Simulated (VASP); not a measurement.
Runs of VASP 6.6.1 on CaSe. The structure is cubic, space group Fm-3m (No. 225). The conventional cell has a = 5.935 Å, b = 5.935 Å, c = 5.935 Å, α = 90.00°, β = 90.00°, γ = 90.00°. Ca (site symmetry m-3m) has 6 Se at 2.97 Å within 3.9 Å. Within 3.9 Å of Se (site symmetry m-3m) lie 6 Ca at 2.97 Å. 

| level | k mesh | cutoff (eV) | grid for exact exchange (PRECFOCK) | share of exact exchange | screening parameter | gap on the mesh (eV) | pressure (GPa) |
| --- | --- | --- | --- | --- | --- | --- | --- |
| PBEsol | 4 × 4 × 4 | 500 | - | - | - | 1.94 | (a) |
| PBE | 10 × 10 × 10 | 500 | - | - | - | 2.05 | 0.7 |
| HSE06 | 4 × 4 × 4 | 400 | Normal | 0.25 | 0.2079 1/Å | 3.01 | 0.3 |
| PBE | 14 × 14 × 14 | 500 | - | - | - | 2.05 | 0.7 |
| r2SCAN | 4 × 4 × 4 | 550 | - | - | - | 2.51 | 0.3 |

Alike in all rows: task single point; potentials or basis VASP PAW PBE potentials, release 64 (Ca_sv, Se); no spin polarisation; cell as given; smearing gaussian 0.01 eV.

Question: Fill in the values left out.

Answer: (a) -1.3.

Caveats: some runs use coarse meshes; the PAW data sets were made with another functional, which shifts forces and pressure a little (at least some runs).

A k mesh can miss the band edges, and the runs leave out spin-orbit coupling on Se.

Wall times with 2 atoms in the input: PBEsol single point, 11 s; r2SCAN single point, 46 s; PBE single point (2 runs), 41 to 81 s each; HSE06 single point, 8.4 min. They ran on one MPI rank of Intel Xeon Platinum 8259CL (Skylake/Cascade Lake). Launch command: `mpirun -np 1 vasp_std > vasp.out`. This isn't a like-for-like benchmark. The hosts were shared, so the times are rough.
